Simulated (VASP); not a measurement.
# Li2B2C (P1) in VASP: a series of runs

Runs on Li2B2C. Level: PBE. Tasks: single point.

Everything below comes from runs of VASP 6.6.1. Logs are shortened: lines on timing, memory, paths and dates and some standing lists are left out, and cuts for length are marked.

## 1. The cell of the first run

The typed cell holds 10 atoms: a = 4.098 Å, b = 4.068 Å, c = 7.175 Å, α = 90.36°, β = 91.93°, γ = 93.00°.

## 2. Single point, PBE

Input file INCAR:

```
SYSTEM = Li2B2C
PREC = Accurate ; ENCUT = 650
EDIFF = 1E-6 ; ISMEAR = -1
SIGMA = 0.05 ; LREAL = .FALSE.
LASPH = .TRUE. ; NELM = 120
ALGO = Normal ; ISIF = 2
LWAVE = .FALSE. ; LCHARG = .FALSE.
GGA = PE ; NBANDS = 27
GGA_COMPAT = .FALSE.
```

Input file KPOINTS:

```
Automatic mesh
0
G
  4 4 2
  0 0 0
```

Input file POSCAR:

```
Li2B2C
1.0
    4.0964580000     -0.1069150000     -0.0698290000
   -0.1069150000      4.0666850000     -0.0139520000
   -0.1198790000     -0.0239520000      7.1741450000
C B Li
2 4 4
Direct
    0.0547272517      0.5729573892      0.2593961302
    0.5020256754      1.0198482642      0.7075636015
    0.2905626709      0.4701334044      0.0898027573
    0.5306065700      0.8248819590      0.8977658633
    0.7788197296      0.5038561121      0.1061114604
    0.5089920989      0.3441983058      0.9311622032
   -0.0119644605     -0.0298770967      0.5059051202
    0.4626791247      0.4765997135      0.5471178712
    0.3068490623      0.0032265044      0.2040919133
    1.0375034575      0.4270604896      0.8331164448
```

Potentials or basis: VASP PAW PBE potentials, release 64 (C, B, Li_sv).

Command:

```sh
$ cat potpaw_PBE.64/C/POTCAR potpaw_PBE.64/B/POTCAR potpaw_PBE.64/Li_sv/POTCAR > POTCAR
$ mpirun -np 1 vasp_std > vasp.out
```

OUTCAR:

```text
SYSTEM = Li2B2C
   PREC = Accurate
   ENCUT = 650
   EDIFF = 1E-6
   ISMEAR = -1
   LREAL = .FALSE.
   LASPH = .TRUE.
   NELM = 120
   ISIF = 2
   GGA = PE

 ion  position               nearest neighbor table
   1  0.055  0.573  0.259-   5 1.56   3 1.64   9 2.03
   2  0.502  0.020  0.708-   4 1.59   6 2.07   8 2.20
   3  0.291  0.470  0.090-   6 1.57   1 1.64   5 2.00   9 2.08  10 2.08   5 2.12   9 2.31
   4  0.531  0.825  0.898-   2 1.59   6 1.97   6 2.13
   5  0.779  0.504  0.106-   1 1.56   6 1.74   3 2.00   3 2.12  10 2.29
   6  0.509  0.344  0.931-   3 1.57   5 1.74   4 1.97   2 2.07  10 2.08   4 2.13  10 2.31
   7  0.988  0.970  0.506-   9 2.57
   8  0.463  0.477  0.547-   2 2.20
   9  0.307  0.003  0.204-   1 2.03   3 2.08   3 2.31   7 2.57
  10  0.038  0.427  0.833-   6 2.08   3 2.08   5 2.29   6 2.31

  LATTYP: Found a triclinic cell.
 ALAT       =     4.0984478833
 B/A-ratio  =     1.9867472872
 C/A-ratio  =     0.9925987154
 COS(alpha) =     0.0318934934
 COS(beta)  =     0.0522875669
 COS(gamma) =     0.4736851653

  Lattice vectors:

 A1 = (   4.0964580000,  -0.1069150000,  -0.0698290000)
 A2 = (   3.9765790000,  -0.1308670000,   7.1043160000)
 A3 = (   0.1069150000,  -4.0666850000,   0.0139520000)

Analysis of symmetry for initial positions (statically):
=====================================================================
 Subroutine PRICEL returns:
 Original cell was already a primitive cell.

 Routine SETGRP: Setting up the symmetry group for a
 triclinic supercell.

 Subroutine GETGRP returns: Found  1 space group operations
 (whereof  1 operations were pure point group operations)
 out of a pool of  2 trial point group operations.

The static configuration has the point symmetry C_1 .

Analysis of symmetry for dynamics (positions and initial velocities):
=====================================================================
 Subroutine PRICEL returns:
 Original cell was already a primitive cell.

 Routine SETGRP: Setting up the symmetry group for a
 triclinic supercell.

 Subroutine GETGRP returns: Found  1 space group operations
 (whereof  1 operations were pure point group operations)
 out of a pool of  2 trial point group operations.

The dynamic configuration has the point symmetry C_1 .

 Subroutine INISYM returns: Found  1 space group operations
 (whereof  1 operations are pure point group operations),
 and found     1 'primitive' translations

[... 112 lines left out ...]
   ISYM   =      2    0-nonsym 1-usesym 2-fastsym
   POTIM  = 0.5000    time-step for ionic-motion
   TEBEG  =    0.0;   TEEND  =   0.0 temperature during run
   PSTRESS=    0.0 pullay stress
   NELECT =      32.0000    total number of electrons
   NUPDOWN=      -1.0000    fix difference up-down
   EMIN   =  10.00;   EMAX   =-10.00  energy-range for DOS
   EFERMI =   0.00;   METHOD = LEGACY
   ISMEAR =    -1;   SIGMA  =   0.05  broadening in eV -4-tet -1-fermi 0-gaus
   EFERMI_NEDOS =   21; number of points for ismear=-14 and -15
   IALGO  =     38    algorithm
   IMIX   =      4    mixing-type and parameters
     AMIX     =   0.40;   BMIX     =  1.00
     AMIX_MAG =   1.60;   BMIX_MAG =  1.00
  volume/ion in A,a.u.               =      11.94        80.57
  Fermi-wavevector in a.u.,A,eV,Ry     =   1.055507  1.994619 15.158186  1.114095
  Thomas-Fermi vector in A             =   2.190708
   LORBIT       =      0    0 simple, 1 ext, 2 COOP (PROOUT), +10 PAW based schemes
   GGA     = PE    functional components
   LHFCALC =     F    Hartree Fock is set to
   AEXX    =    0.0000 exact exchange contribution
   IVDW    =     0    specifies the selected vdW correction
   LEPSILON=     F    determine dielectric tensor
   LRPA    =     F    only Hartree local field effects (RPA)
 non-spin polarized calculation
  energy-cutoff  :      650.00
  volume of cell :      119.40
 maximum number of plane-waves:      4522
 NGX is ok and might be reduce to    36
   NGX = 17   NGY = 17   NGZ = 29

 number of electron      32.0000005 magnetization

 Free energy of the ion-electron system (eV)
  ---------------------------------------------------
  ext. energy  EPLUGINS =         0.00000000
  ---------------------------------------------------
  free energy    TOTEN  =       -48.53869400 eV

  energy without entropy =      -48.52760094  energy(sigma->0) =      -48.53314747

 E-fermi :   2.9079     XC(G=0):  -8.8265

 val. band max:        2.8892522055   @ k =   0.0000   0.0000   0.5000
 cond. band min:       3.0362787861   @ k =   0.5000   0.2500  -0.0000
 fundamental gap:      0.1470265807
 Fermi energy:         2.9078785251

 k-point     1 :       0.0000    0.0000    0.0000
  band No.  band energies     occupation
      1     -44.0298      2.00000
      2     -43.9174      2.00000
      3     -43.4348      2.00000
      4     -43.4180      2.00000
      5     -10.4661      2.00000
      6      -9.0099      2.00000
[... 589 lines left out ...]
     26       9.0098      0.00000
     27       9.8043      0.00000

------------------------ aborting loop because EDIFF is reached ----------------------------------------

  FORCE on cell =-STRESS in cart. coord.  units (eV):
  Direction    XX          YY          ZZ          XY          YZ          ZX
  --------------------------------------------------------------------------------------
  -------------------------------------------------------------------------------------
  Total       -5.0417894     -8.4079793    -12.2210916      0.4947535      0.5518443     -1.7477223
  in kB      -67.6556821   -112.8265250   -163.9946119      6.6390879      7.4051886    -23.4526545
  external PRESSURE =    -114.8256063 kB  Pullay stress =       0.0000000 kB

 VOLUME and BASIS-vectors are now :
 -----------------------------------------------------------------------------
  energy-cutoff  :      650.00
  volume of cell :      119.40
      direct lattice vectors                 reciprocal lattice vectors
     4.096458000 -0.106915000 -0.069829000     0.244351329  0.006438190  0.004104573
    -0.106915000  4.066685000 -0.013952000     0.006438190  0.246072981  0.000929134
    -0.119879000 -0.023952000  7.174145000     0.002390896  0.000541219  0.139431191

 POSITION                                       TOTAL-FORCE (eV/Angst)
 -----------------------------------------------------------------------------------
      0.13183      2.31797      1.84913        -0.053201     -1.195646     -1.760060
      1.96958      0.01009      5.04083         0.159559     -0.253733      2.748027
      1.12925      1.87867      0.61741        -1.186489      2.803738      2.653797
      1.97779      3.27630      6.39214        -0.367083     -0.000779     -2.243537
      3.12381      1.96322      0.69984        -0.033755      0.174499      0.275239
      1.93664      1.32302      6.63995         2.074351     -1.096135     -0.780868
      3.88308      3.82743      3.54691        -0.097521     -0.142925      0.181774
      1.77880      1.87561      3.88615         0.069762      0.224152     -0.013530
      1.23218     -0.02457      1.44271         0.301845     -0.278963     -0.199486
      0.00810      1.71276      5.96832        -0.867470     -0.234209     -0.861356
 -----------------------------------------------------------------------------------
    total drift:                                0.000061      0.000188     -0.000576

  FREE ENERGIE OF THE ION-ELECTRON SYSTEM (eV)
  ---------------------------------------------------
  free  energy   TOTEN  =       -48.5386939958 eV

  energy  without entropy=      -48.5276009409  energy(sigma->0) =      -48.53314747
```

stdout:

```text
POSCAR found type information on POSCAR C B Li
 POSCAR found :  3 types and      10 ions
 scaLAPACK will be used
 LDA part: xc-table for (Slater+PW92), standard interpolation
 POSCAR, INCAR and KPOINTS ok, starting setup
 FFT: planning ... GRIDC
 FFT: planning ... GRID_SOFT
 FFT: planning ... GRID
 WAVECAR not read
 entering main loop
```

Wall time 2 min (1 thread of Intel Xeon (Emerald Rapids), shared host); peak memory 0.29 GiB.

Results:

```
Free energy            : -48.5387 eV
Pressure               : -11.5 GPa
Largest force          : 4.039 eV/Å
Band gap on the k mesh : zero (bands 16 and 17 overlap by 1.09 eV)
```

Forces in eV/Å, atoms in the order of the input:
```
C   -0.053 -1.196 -1.760
C    0.160 -0.254  2.748
B   -1.186  2.804  2.654
B   -0.367 -0.001 -2.244
B   -0.034  0.174  0.275
B    2.074 -1.096 -0.781
Li  -0.098 -0.143  0.182
Li   0.070  0.224 -0.014
Li   0.302 -0.279 -0.199
Li  -0.867 -0.234 -0.861
```

Stress tensor (GPa, compression positive):
```
 -6.77   0.66  -2.35
  0.66 -11.28   0.74
 -2.35   0.74 -16.40
```

Caveat: the k points lie up to 0.44 Å⁻¹ apart, too coarse for converged energies and pressures of a metal; forces of over 1 eV/Å act on the atoms, so gaps and moduli don't describe the material at rest.

## 3. Single point, PBE

This run uses another cell than the first one, of 12.06 Å³/atom.

Input file INCAR:

```
SYSTEM = Li2B2C
PREC     = Accurate       ! precision mode
ENCUT    = 650            ! plane-wave cutoff, eV
EDIFF    = 1E-6           ! SCF threshold, eV
ISMEAR   = -1             ! smearing method
SIGMA    = 0.05           ! smearing width, eV
LREAL    = .FALSE.        ! projectors in reciprocal space
LASPH    = .TRUE.         ! aspherical terms in the spheres
NELM     = 120            ! most SCF steps
ALGO     = Normal         ! electronic algorithm
ISIF     = 2              ! what is computed and relaxed
LWAVE    = .FALSE.        ! write WAVECAR
LCHARG   = .FALSE.        ! write CHGCAR
GGA      = PE             ! functional
NBANDS   = 27             ! bands
GGA_COMPAT= .FALSE.
```

Input file KPOINTS:

```
regular mesh
0
G
  4 4 2
  0 0 0
```

Input file POSCAR:

```
Li2B2C
1.0
    4.1096660000     -0.1072600000     -0.0700540000
   -0.1072600000      4.0797970000     -0.0139970000
   -0.1202650000     -0.0240300000      7.1972770000
C B Li
2 4 4
Direct
    0.0432162163      0.5348161455      0.2275045535
    0.4927410326      1.0389412423      0.7428614379
    0.2504303977      0.4786708689      0.0782692687
    0.5274860588      0.8082500681      0.9076175038
    0.7692823183      0.4959957261      0.0923284953
    0.5144815121      0.2847986408      0.9383417943
    0.0073150690      0.0026802757      0.5058413016
    0.4506351489      0.4568338100      0.5265119152
    0.3586743043     -0.0008401135      0.2104078821
    1.0449022823      0.4683751869      0.8186210468
```

Potentials or basis: VASP PAW PBE potentials, release 64 (C, B, Li_sv).

Command:

```sh
$ cat potpaw_PBE.64/C/POTCAR potpaw_PBE.64/B/POTCAR potpaw_PBE.64/Li_sv/POTCAR > POTCAR
$ mpirun -np 1 vasp_std > vasp.out
```

Run time: 1.9 min. Hardware: 1 thread of Intel Xeon (Emerald Rapids), shared host; peak memory 0.28 GiB.

Results (log left out):

```
Free energy            : -48.8114 eV
Pressure               : -6.7 GPa
Largest force          : 4.104 eV/Å
Band gap on the k mesh : zero (bands 16 and 17 overlap by 0.49 eV)
```

Forces on the atoms (eV/Å):
```
C   -0.627  0.741  3.987
C   -0.001 -0.102  0.844
B    2.876  0.053 -1.728
B   -0.126 -0.496  0.013
B   -1.335  0.195 -1.680
B   -0.207  0.066 -0.562
Li  -0.323 -0.343  0.266
Li   0.304  0.324  0.264
Li   0.119 -0.265 -0.549
Li  -0.680 -0.172 -0.855
```

Stress tensor (GPa, compression positive):
```
 -2.90   1.08  -1.53
  1.08 -10.64   3.90
 -1.53   3.90  -6.45
```

Levels at points of the mesh, in eV from the Fermi level:
| k point | band 14 | band 15 | band 16 | band 17 | band 18 | band 19 |
| --- | --- | --- | --- | --- | --- | --- |
| (0.00, 0.00, 0.00) | -2.30 | -1.11 | -0.63 | -0.17 | 1.35 | 1.66 |
| (0.50, 0.00, 0.00) | -2.76 | -1.67 | -1.18 | 0.85 | 1.26 | 1.62 |
| (0.00, 0.50, 0.00) | -2.27 | -1.46 | -0.69 | 0.77 | 0.98 | 1.36 |
| (0.50, 0.50, 0.00) | -3.10 | -2.74 | 0.08 | 1.26 | 1.57 | 2.17 |
| (0.00, 0.00, 0.50) | -2.81 | -0.58 | -0.22 | 0.02 | 0.76 | 1.37 |
| (0.50, 0.00, 0.50) | -2.85 | -2.34 | -1.49 | 0.83 | 1.19 | 2.35 |
| (0.00, 0.50, 0.50) | -2.28 | -2.21 | -1.44 | 0.85 | 1.72 | 2.05 |
| (0.50, 0.50, 0.50) | -2.91 | -2.62 | 0.27 | 0.69 | 1.33 | 1.95 |

Caveat: the k points lie up to 0.44 Å⁻¹ apart; forces of over 1 eV/Å act on the atoms, so gaps and moduli don't describe the material at rest.

## 4. Single point, PBE

This run uses another cell than the first one, of 12.08 Å³/atom.

INCAR is that of step 3.

Input file KPOINTS:

```
Automatic mesh
0
G
  4 4 2
  0 0 0
```

Input file POSCAR:

```
Li2B2C
1.0
    4.1128000000     -0.1073420000     -0.0701070000
   -0.1073420000      4.0829080000     -0.0140070000
   -0.1203570000     -0.0240480000      7.2027650000
C B Li
2 4 4
Direct
    0.0222503403      0.5073576773      0.2290137834
    0.4882428199      1.0451997733      0.7817097118
    0.2559372882      0.4883827931      0.0592229197
    0.5121246604      0.7780659723      0.9286966732
    0.7495626659      0.4929465308      0.0647362911
    0.5133427560      0.2305012111      0.9454840677
    0.0101613571      0.0189991082      0.5031965506
    0.4718392359      0.4640948706      0.5134519605
    0.4158451170      0.0014920334      0.2110856806
    1.0255432786      0.4998921733      0.7909134551
```

Command:

```sh
$ cat potpaw_PBE.64/C/POTCAR potpaw_PBE.64/B/POTCAR potpaw_PBE.64/Li_sv/POTCAR > POTCAR
$ mpirun -np 1 vasp_std > vasp.out
```

Run time: 2.1 min. Hardware: 1 thread of Intel Xeon (Emerald Rapids), shared host; peak memory 0.28 GiB.

It converged, with:

- Free energy: -48.6065 eV
- Pressure: -4.6 GPa
- Largest force: 5.381 eV/Å
- Band gap on the k mesh: zero (bands 16 and 17 overlap by 0.86 eV)

Forces in eV/Å, atoms in the order of the input:
```
C    0.202 -0.156 -0.710
C   -0.343 -3.056 -4.416
B   -0.031  1.003  1.519
B   -0.124 -1.204  0.489
B    1.202  1.395  1.630
B   -0.418  2.306  1.584
Li  -0.200 -0.278 -0.118
Li   0.139  0.267 -0.059
Li  -0.142 -0.217 -0.071
Li  -0.285 -0.061  0.152
```

Stress tensor (GPa, compression positive):
```
-8.99  2.12  0.45
 2.12 -3.21  8.29
 0.45  8.29 -1.61
```

Levels at points of the mesh, in eV from the Fermi level:
```csv
k point,band 12,band 13,band 14,band 15,band 16,band 17,band 18,band 19,band 20,band 21
"(0.00, 0.00, 0.00)",-3.91,-3.63,-2.16,-1.12,0.01,0.24,0.44,1.71,1.82,3.53
"(0.50, 0.00, 0.00)",-3.98,-3.12,-2.78,-0.98,-0.75,0.54,0.84,1.24,2.31,3.26
"(0.00, 0.50, 0.00)",-4.25,-3.60,-2.33,-1.38,-0.91,0.57,0.74,1.31,2.60,3.30
"(0.50, 0.50, 0.00)",-3.96,-3.35,-2.78,-2.46,0.50,0.84,1.14,2.11,2.66,3.38
"(0.00, 0.00, 0.50)",-4.05,-3.70,-2.84,-0.05,0.14,0.38,0.46,0.67,1.87,3.33
"(0.50, 0.00, 0.50)",-3.52,-3.19,-2.76,-1.88,-1.47,1.00,1.09,1.99,2.41,3.13
"(0.00, 0.50, 0.50)",-3.96,-3.59,-2.35,-2.01,-1.58,0.97,1.01,1.83,2.39,3.37
"(0.50, 0.50, 0.50)",-3.91,-3.27,-2.75,-2.37,0.37,0.51,1.25,2.16,2.55,3.40
```

Caveat: the k points lie up to 0.44 Å⁻¹ apart, too coarse for converged energies and pressures of a metal; forces of over 1 eV/Å act on the atoms, so gaps and moduli don't describe the material at rest.

## 5. The runs side by side

| cell | gap on the mesh (eV) | pressure (GPa) | largest force (eV/Å) |
| --- | --- | --- | --- |
| a = 4.098, b = 4.068, c = 7.175 Å, angles 90.4, 91.9, 93.0°, 10 atoms, atomic positions A | none | -11.5 | 4.04 |
| a = 4.112, b = 4.081, c = 7.198 Å, angles 90.4, 91.9, 93.0°, 10 atoms, atomic positions B | none | -6.7 | 4.10 |
| a = 4.115, b = 4.084, c = 7.204 Å, angles 90.4, 91.9, 93.0°, 10 atoms, atomic positions C | none | -4.6 | 5.38 |

Alike in all rows: task single point; level PBE; potentials or basis VASP PAW PBE potentials, release 64 (C, B, Li_sv); no spin polarisation; k mesh 4 × 4 × 2; cutoff (eV) 650; smearing fermi-dirac 0.05 eV.

Caveats: all runs use coarse meshes; forces of over 1 eV/Å act on the atoms, so gaps and moduli don't describe the material at rest.

Total energies depend on the potentials used, so only differences within one code and one set of settings carry meaning.

The gap in the log of VASP goes by the Fermi energy; the results here count the filled bands.